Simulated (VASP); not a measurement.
Here is a VASP 6.6.1 calculation.

The input INCAR:

```
PREC = Accurate ; ENCUT = 520
EDIFF = 1E-6 ; ISMEAR = 0
SIGMA = 0.1 ; LREAL = F
LASPH = T ; NELM = 100
ALGO = Normal ; ISIF = 2
LWAVE = F ; LCHARG = F
GGA = PE ; NBANDS = 22
```

File KPOINTS:

```
Automatic mesh
0
Gamma
  6 6 4
```

The input POSCAR:

```
Zn2N
1.0
    3.2390000000      0.0000000000      0.0000000000
   -1.6195000000      2.8050562800      0.0000000000
    0.0000000000      0.0000000000      4.6808842400
Zn N
2 1
Direct
    0.0000000000      0.0000000000      0.0000000000
    0.3333333300      0.6666666700      0.5692483700
    0.0000000000      0.0000000000      0.4248129000
```

Potentials or basis: VASP PAW PBE potentials, release 64 (Zn, N).

Command:

```bash
$ cat potpaw_PBE.64/Zn/POTCAR potpaw_PBE.64/N/POTCAR > POTCAR
$ mpirun -np 1 vasp_std > vasp.out
```

(1) What does it give for the largest force?

(2) Estimate the pressure.

Results:

(1) 0.681 eV/Å.

(2) -0.1 GPa.

Caveat: the k points lie up to 0.37 Å⁻¹ apart.

Cost: the PBE single point behind this (3 atoms in its input) needed 22 s of wall time on one MPI rank of AMD EPYC 7R13 (Zen 3). The host was shared with other jobs, which can slow a run.
